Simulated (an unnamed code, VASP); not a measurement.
# One calculation of Sn, two programs

The input INCAR:

```
SYSTEM = Sn
PREC = Accurate
ENCUT = 520
EDIFF = 1E-7
ISMEAR = -1
SIGMA = 0.1
LREAL = .False.
LASPH = .True.
NELM = 100
ALGO = Normal
ISIF = 2
LWAVE = .False.
LCHARG = .False.
NBANDS = 13
```

KPOINTS

```
regular mesh
0
Gamma
  12 12 12
  0 0 0
```

Contents of POSCAR:

```
Sn
1.0
    3.0407955227      0.0000000000      0.0000000000
    0.0000000000      3.0407955227      0.0000000000
    0.0000000000      0.0000000000      3.0407955227
Sn
1
Direct
    0.0000000000      0.0000000000      0.0000000000
```

Input for the unnamed code:

```yaml
crystal:
  lattice:
    - [3.0407955227, 0.0, 0.0]
    - [0.0, 3.0407955227, 0.0]
    - [0.0, 0.0, 3.0407955227]
  atoms:
    - { symbol: Sn, position: [0.0, 0.0, 0.0] }
hamiltonian:
  xc: lda
  pseudopotentials:
    kind: paw
    paw:
      Sn: "pseudopotentials/Sn.paw"
basis:
  ecutwfc: 420
  fft_grid_basis: typed
kpoints:
  mp_grid: { grid: [12, 12, 12], shift: [0, 0, 0] }
magnetization:
  spin_polarized: false
scf:
  occupations: { method: fermi_dirac, width: 0.1 }
  lower_state_search: "off"
output:
  stress: true
  write_density: true
  write_potential: true
  elf: true
  volumetric_format: npy
```

Alike in both runs: task single point; functional LDA; k mesh 12 × 12 × 12; occupations fermi-dirac, width 0.1 eV; no spin polarisation.

```csv
,VASP,unnamed code
version,VASP 6.6.1,unnamed code
potentials or method,"VASP PAW LDA potentials, release 64 (Sn_d), cutoff 520 eV","plane waves (420 eV) with PAW, scalar-relativistic"
valence electrons in the cell,14,14
```

```csv
,VASP,unnamed code,unnamed code less VASP
pressure (GPa),-1.8,-1.8,+0.01
```

LDA's correlation is that of Perdew and Zunger in VASP and of Perdew and Wang (1992) in the unnamed code.

Run times:

- unnamed code: 1.1 s of wall time on 2 threads of an Arm Neoverse V2, started by `dft run input.yaml --threads 2 --pin off --max-ram 5120MiB --backend cpu --events-out ev --progress --plain --runs-dir out`.

Each run was timed once on a shared host, so it is rough. A time includes anything else that the run computed. The unnamed code was a development build.
